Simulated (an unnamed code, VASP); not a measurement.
**Ta2N: VASP beside the unnamed code**

File INCAR:

```
PREC = Accurate ; ENCUT = 520
EDIFF = 1E-6 ; ISMEAR = 0
SIGMA = 0.15 ; LREAL = False
LASPH = True ; NELM = 80
ALGO = Fast ; ISIF = 2
LWAVE = False ; LCHARG = False
GGA = PS ; NBANDS = 20
```

File KPOINTS:

```
regular mesh
0
Gamma
  15 15 8
```

File POSCAR:

```
Ta2N
1.0
    3.0782595490     -0.1077390842      0.0000000000
   -1.6324345584      2.7197205109      0.0000000000
    0.0000000000      0.0000000000      5.1616082426
Ta N
2 1
Direct
    0.6666666667      0.3333333333      0.7463700642
    0.3333333333      0.6666666667      0.2536299358
    0.0000000000      0.0000000000      0.0000000000
```

Input for the unnamed code:

```yaml
crystal:
  lattice:
    - [3.078259549, -0.1077390842, 0.0]
    - [-1.6324345584, 2.7197205109, 0.0]
    - [0.0, 0.0, 5.1616082426]
  atoms:
    - { symbol: Ta, position: [0.6666666667, 0.3333333333, 0.7463700642] }
    - { symbol: Ta, position: [0.3333333333, 0.6666666667, 0.2536299358] }
    - { symbol: "N", position: [0.0, 0.0, 0.0] }
basis:
  ecutwfc: 520.0
kpoints:
  mp_grid: { grid: [15, 15, 8] }
hamiltonian:
  xc: pbesol
  pseudopotentials: { kind: paw, paw: { folder: soft_1 } }
scf:
  occupations: { method: gaussian, width: 0.15 }
output:
  forces: true
  stress: true
  eigenvalues: true
```

Change from the starting cell: engineering shear strain xy -0.0700, normal strain along z +0.0700.

Alike in both runs: task single point; functional PBEsol; k mesh 15 × 15 × 8; occupations gaussian, width 0.15 eV; no spin polarisation.

|  | VASP | unnamed code |
| --- | --- | --- |
| version | VASP 6.6.1 | unnamed code |
| potentials or method | VASP PAW PBE potentials, release 64 (Ta_pv, N) | scalar-relativistic, plane waves, PAW |
| plane-wave cutoff (eV) | 520 | 520 |
| valence electrons in the cell | 27 | 31 |

```csv
,VASP,unnamed code,unnamed code less VASP
gap on the k mesh at the Fermi level (eV),none,none,-
pressure (GPa),-15.8,-16.3,-0.45
"traceless stress, the component that is largest in VASP (GPa)",8.81,8.78,-0.033
rms of the force components (eV/Å),0.090,0.071,-0.0187
```

VASP's potentials were made for PBE, not for PBEsol, and the unnamed code warns of the same on its side. Atom by atom the forces differ by 0.021 eV/Å (rms over components). A gap of «none» marks a metal or a gap that the smearing closes. VASP's potentials hold 27 valence electrons a cell and the unnamed code's 31, so a difference there can come from the potentials and not from the codes.

Neither program's run includes spin-orbit coupling.

Cost of the runs:

|  | VASP | unnamed code |
| --- | --- | --- |
| wall time | not given | 13 s |
| run on | 1 core | 2 threads |
| processor | virtual AMD Turin | Intel Xeon 6975P-C (Granite Rapids) |
| launch command | `mpirun -np 1 vasp_std > vasp.out` | `dft run input.yaml --threads 2 --pin off --max-ram 4096MiB --backend cpu --events-out ev --progress --plain --runs-dir out` |

Each run was timed once on a host shared with other jobs, which can slow it. A run may also have computed things that aren't shown. The unnamed code was a development build.
